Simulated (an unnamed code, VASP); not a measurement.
**MgZrH5 in VASP and in the unnamed code**

INCAR

```
SYSTEM = MgZrH5
PREC     = Accurate       ! precision mode
ENCUT    = 520            ! plane-wave cutoff, eV
EDIFF    = 1E-6           ! SCF threshold, eV
ISMEAR   = 0              ! smearing method
SIGMA    = 0.1            ! smearing width, eV
LREAL    = .False.        ! projectors in reciprocal space
LASPH    = .True.         ! aspherical terms in the spheres
NELM     = 60             ! most SCF steps
ALGO     = Normal         ! electronic algorithm
ISIF     = 2              ! what is computed and relaxed
LWAVE    = .False.        ! write WAVECAR
LCHARG   = .True.         ! write CHGCAR
GGA      = PE             ! functional
LELF     = .True.         ! ELF
LVHAR    = .True.       
NBANDS   = 18             ! bands
```

Contents of KPOINTS:

```
regular mesh
0
Gamma
  10 10 8
  0 0 0
```

The input POSCAR:

```
MgZrH5
1.0
    3.5138800343      0.0000000000      0.0000000000
    0.0000000000      3.5138800343      0.0000000000
    0.0000000000      0.0000000000      4.4075079777
Mg Zr H
1 1 5
Direct
    0.5000000000      0.5000000000      0.0000000000
    0.0000000000      0.0000000000      0.5000000000
    0.0000000000      0.5000000000      0.2646807793
    0.0000000000      0.5000000000      0.7353192207
    0.5000000000      0.0000000000      0.2646807793
    0.5000000000      0.0000000000      0.7353192207
    0.0000000000      0.0000000000      0.0000000000
```

Input for the unnamed code:

```yaml
crystal:
  lattice:
    - [3.5138800343, 0.0, 0.0]
    - [0.0, 3.5138800343, 0.0]
    - [0.0, 0.0, 4.4075079777]
  atoms:
    - { symbol: Mg, position: [0.5, 0.5, 0.0] }
    - { symbol: Zr, position: [0.0, 0.0, 0.5] }
    - { symbol: H, position: [0.0, 0.5, 0.2646807793] }
    - { symbol: H, position: [0.0, 0.5, 0.7353192207] }
    - { symbol: H, position: [0.5, 0.0, 0.2646807793] }
    - { symbol: H, position: [0.5, 0.0, 0.7353192207] }
    - { symbol: H, position: [0.0, 0.0, 0.0] }
basis:
  ecutwfc: 420
kpoints:
  mp_grid: { grid: [10, 10, 8] }
  band_path:
    path:
      - [[0.0, 0.0, 0.0], [0.0, 0.5, 0.0], [0.5, 0.5, 0.0], [0.0, 0.0, 0.0], [0.0, 0.0, 0.5], [0.0, 0.5, 0.5], [0.5, 0.5, 0.5], [0.0, 0.0, 0.5]]
      - [[0.0, 0.5, 0.0], [0.0, 0.5, 0.5]]
      - [[0.5, 0.5, 0.0], [0.5, 0.5, 0.5]]
    npoints: 14
hamiltonian:
  xc: pbe
scf:
  occupations: { method: gaussian, width: 0.1 }
  n_extra_bands: 17
output:
  forces: true
  stress: true
  eigenvalues: true
  populations: true
  dos: { projected: true, de: 0.02, nscf_kmesh: { grid: [12, 12, 10] } }
  bader: true
  write_density: true
  write_potential: true
  elf: true
  volumetric_format: npy
```

Alike in both runs: task single point; functional PBE; k mesh 10 × 10 × 8; occupations gaussian, width 0.1 eV; no spin polarisation.

|  | VASP | unnamed code |
| --- | --- | --- |
| version | VASP 6.6.1 | unnamed code |
| potentials or method | VASP PAW PBE potentials, release 64 (Mg, Zr_sv, H) | scalar-relativistic, plane waves, PAW |
| plane-wave cutoff (eV) | 520 | 420 |
| valence electrons in the cell | 19 | 27 |

VASP gave:

* gap on the k mesh at the Fermi level (eV): none
* pressure (GPa): -0.3
* rms of the force components (eV/Å): 0.004

Problem. Which values does the unnamed code return?

Solution. gap on the k mesh at the Fermi level (eV): none; pressure (GPa): 0.0; rms of the force components (eV/Å): 0.000.

Atom by atom the forces differ by 0.004 eV/Å (rms over components). A gap of «none» marks a metal or a gap that the smearing closes. With one functional, cell and mesh, what is left measures potentials, basis and numerics. VASP's potentials hold 19 valence electrons a cell and the unnamed code's 27, so a difference there can come from the potentials and not from the codes.

Cost of the runs:

|  | VASP | unnamed code |
| --- | --- | --- |
| wall time | not given | 83 s |
| run on | 1 core | 1 thread |
| processor | Intel Xeon 8259CL | Arm Neoverse N1 |
| launch command | `mpirun -np 1 vasp_std > vasp.out` | `dft run input.yaml --threads 1 --pin off --max-ram 2048MiB --backend cpu --events-out ev --progress --plain --runs-dir out` |

Each run was timed once on a shared host, so it is rough. A time includes anything else that the run computed. The unnamed code was a development build. These times show the scale of the cost.
